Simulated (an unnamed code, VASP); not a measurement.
## Rh: VASP beside the unnamed code

File POSCAR:

```
Rh
1.0
    0.0000000000      1.9187650762      1.9187650762
    1.9187650762      0.0000000000      1.9187650762
    1.9187650762      1.9187650762      0.0000000000
Rh
1
Direct
    0.0000000000      0.0000000000      0.0000000000
```

INCAR.step1

```
SYSTEM = Rh
PREC = Accurate
ENCUT = 680
ISMEAR = 0
SIGMA = 0.1
LREAL = .False.
LASPH = .True.
NELM = 120
NBANDS = 14
GGA = PE
ALGO = Normal
EDIFF = 1E-5
LWAVE = .True.
LCHARG = .False.
GGA_COMPAT = .False.
```

File INCAR.step2:

```
SYSTEM = Rh
PREC = Accurate
ENCUT = 680
EDIFF = 1E-6
ISMEAR = 0
SIGMA = 0.1
LREAL = .False.
LASPH = .True.
NELM = 120
ALGO = Normal
ISIF = 2
LWAVE = .False.
LCHARG = .True.
METAGGA = R2SCAN
LMIXTAU = .True.
LELF = .True.
LVHAR = .True.
NBANDS = 14
ISTART = 1
GGA_COMPAT = .False.
```

File KPOINTS:

```
regular mesh
0
Gamma
  18 18 18
  0 0 0
```

Input for the unnamed code:

```yaml
crystal:
  lattice:
    - [0.0, 1.9187650762, 1.9187650762]
    - [1.9187650762, 0.0, 1.9187650762]
    - [1.9187650762, 1.9187650762, 0.0]
  atoms:
    - { symbol: Rh, position: [0.0, 0.0, 0.0] }
basis:
  ecutwfc: 500
kpoints:
  mp_grid: { grid: [18, 18, 18] }
hamiltonian:
  xc: r2scan
scf:
  occupations: { method: gaussian, width: 0.1 }
output:
  forces: true
  stress: true
  eigenvalues: true
  write_density: true
  write_potential: true
  elf: true
  volumetric_format: npy
```

Alike in both runs: task single point; functional r2SCAN; k mesh 18 × 18 × 18; occupations gaussian, width 0.1 eV; no spin polarisation.

```csv
,VASP,unnamed code
version,VASP 6.6.1,unnamed code
potentials or method,"VASP PAW PBE potentials, release 64 (Rh_sv_GW)","scalar-relativistic, plane waves, PAW"
plane-wave cutoff (eV),680,500
valence electrons in the cell,17,17
```

```tsv
	VASP	unnamed code	unnamed code less VASP
gap on the k mesh at the Fermi level (eV)	none	none	-
pressure (GPa)	-7.7	-7.7	-0.07
```

VASP's potentials were made for PBE, not for r2SCAN. A gap of «none» marks a metal or a gap that the smearing closes.

Cost of the runs:

- unnamed code: 5.2 s of wall time on 1 thread of an Arm Neoverse V2, started by `dft run input.yaml --threads 1 --pin off --max-ram 2560MiB --backend cpu --events-out ev --progress --plain --runs-dir out`.

Each time is that of a single run on a host shared with other jobs, which can slow it. A time includes anything else that the run computed. The unnamed code was a development build.
